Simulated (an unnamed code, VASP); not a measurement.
V3Si: VASP beside the unnamed code

```
CELL_PARAMETERS angstrom
4.65009 0.00000 0.00000
0.00000 4.65009 0.00000
0.00000 0.00000 4.65009
ATOMIC_POSITIONS crystal
V 0.25000 0.00000 0.50000
V 0.50000 0.75000 0.00000
V 0.75000 0.00000 0.50000
V 0.50000 0.25000 0.00000
V 0.00000 0.50000 0.75000
V 0.00000 0.50000 0.25000
Si 0.00000 0.00000 0.00000
Si 0.50000 0.50000 0.50000
```

Alike in both runs: functional PBEsol; k mesh 6 × 6 × 6; collinear spin.

The unnamed code relaxed the structure, and its values are those at the end. VASP's run is a single point on that final structure, the one shown.

```csv
,VASP,unnamed code
version,VASP 6.6.1,unnamed code
potentials or method,"VASP PAW PBE potentials, release 64 (V_sv, Si), cutoff 500 eV","plane waves, PAW"
occupations,"fermi-dirac, width 0.1 eV",fermi-dirac
valence electrons in the cell,86,86
```

The unnamed code gave:

```
pressure (GPa)           : 0.0
net moment per atom (μB) : 0.00
```

Task: Estimate VASP's values.

Result: Pressure (GPa): 0.3; net moment per atom (μB): 0.00.

VASP's potentials were made for PBE, not for PBEsol. The unnamed code's warnings: seeded moment not kept.
